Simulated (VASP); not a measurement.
Set up this calculation in VASP 6.6.1, as the native input.

```yaml
Task: single point
Functional: PBE
Potentials_or_basis: VASP PAW PBE potentials, release 64 (Ho_3, Sb, N), 4f in core
Cutoff: 600 eV
k_mesh: 4 × 4 × 2
Occupations: gaussian, width 0.2 eV
Spin: no spin polarisation
Dipole_correction: no
Further_INCAR_settings: ALGO = Normal; EDIFF = 1e-06; NBANDS = 24
```

The structure of Ho2Sb2N lies in POSCAR:

```
Ho2Sb2N
1.0
    4.4473077755      0.0000000000      0.0000000000
    0.0000000000      4.4473077755      0.0000000000
    0.0000000000      0.0000000000      9.4136451139
Ho Sb N
2 2 1
Direct
    0.5000000000      0.5000000000      0.5000000000
    0.0000000000      0.0000000000      0.5000000000
    0.0000000000      0.0000000000      0.7970389841
    0.0000000000      0.0000000000      0.2029610159
    0.0000000000      0.0000000000      0.0000000000
```

The cell was generated, and may not be a known phase.

The input as run:

INCAR

```
SYSTEM = Ho2Sb2N
PREC = Accurate
ENCUT = 600
EDIFF = 1E-6
ISMEAR = 0
SIGMA = 0.2
LREAL = .False.
LASPH = .True.
NELM = 200
ALGO = Normal
ISIF = 2
LWAVE = .False.
LCHARG = .False.
GGA = PE
NBANDS = 24
GGA_COMPAT = .False.
LMAXMIX = 6
```

KPOINTS

```
Automatic mesh
0
Gamma
  4 4 2
  0 0 0
```

Potentials or basis: VASP PAW PBE potentials, release 64 (Ho_3, Sb, N), 4f in core.

The run is started by

```bash
$ cat potpaw_PBE.64/Ho_3/POTCAR potpaw_PBE.64/Sb/POTCAR potpaw_PBE.64/N/POTCAR > POTCAR
$ mpirun -np 1 vasp_std > vasp.out
```

Results of the run:

```
Pressure               : 0.3 GPa
Largest force          : 0.216 eV/Å
Band gap on the k mesh : zero (an odd number of electrons rules out a gap without spin polarisation)
```

Caveat: spin-orbit coupling is left out, which moves the levels of the heavy elements; the 4f electrons are frozen in the core, so they carry no moment and show no levels; the run has no spin polarisation.

Run time: 87 s on 1 thread of Intel(R) Xeon(R) Platinum 8488C (Sapphire Rapids) (shared host), peak memory 0.35 GiB.
